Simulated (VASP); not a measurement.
Runs of VASP 6.6.1 on KBr. The structure is that of space group I4/mmm (No. 139), or close to it. The cells are those of the table. 

```tsv
cell	cutoff (eV)	gap on the mesh (eV)	pressure (GPa)
a = 4.834, b = 4.834, c = 5.006 Å, angles 58.8, 58.8, 62.4°, 2 atoms	520	4.09	-0.8
a = 4.864, b = 4.864, c = 5.064 Å, angles 58.6, 58.6, 62.7°, 2 atoms	520	(c)	(a)
a = 4.430, b = 4.430, c = 4.191 Å, angles 61.8, 61.8, 56.5°, 2 atoms	520	4.94	7.9
a = 4.774, b = 4.774, c = 4.889 Å, angles 59.2, 59.2, 61.6°, 2 atoms	520	4.20	-0.4
a = 4.430, b = 4.430, c = 4.191 Å, angles 61.8, 61.8, 56.5°, 2 atoms	500	4.94	7.9
a = 4.895, b = 4.895, c = 5.122 Å, angles 58.5, 58.5, 63.1°, 2 atoms	520	3.99	-1.1
a = 4.485, b = 4.485, c = 4.307 Å, angles 61.3, 61.3, 57.4°, 2 atoms	520	4.84	(b)
```

Alike in all rows: task single point; level PBE; potentials or basis VASP PAW PBE potentials, release 64 (K_sv, Br); no spin polarisation; k mesh 6 × 6 × 6; smearing gaussian 0.05 eV.

Question: Fill in the values left out.

Answer: (a) -0.9; (b) 5.3; (c) 4.04.

Caveats: the stress differs along the axes, from 2 to 11 GPa (at least some runs); the stress differs along the axes, from 2 to 7 GPa (at least some runs).

A k mesh can miss the band edges, and the runs leave out spin-orbit coupling on Br.

Timing: 7 timed runs behind this (PBE single point; inputs of 2 atoms) took 11 to 22 s of wall time each (median 15 s), on one MPI rank of Intel Xeon 6975P-C (Granite Rapids) or Intel Xeon 8259CL. Launch command: `mpirun -np 1 vasp_std > vasp.out`. The hosts were shared with other jobs, which can slow a run.
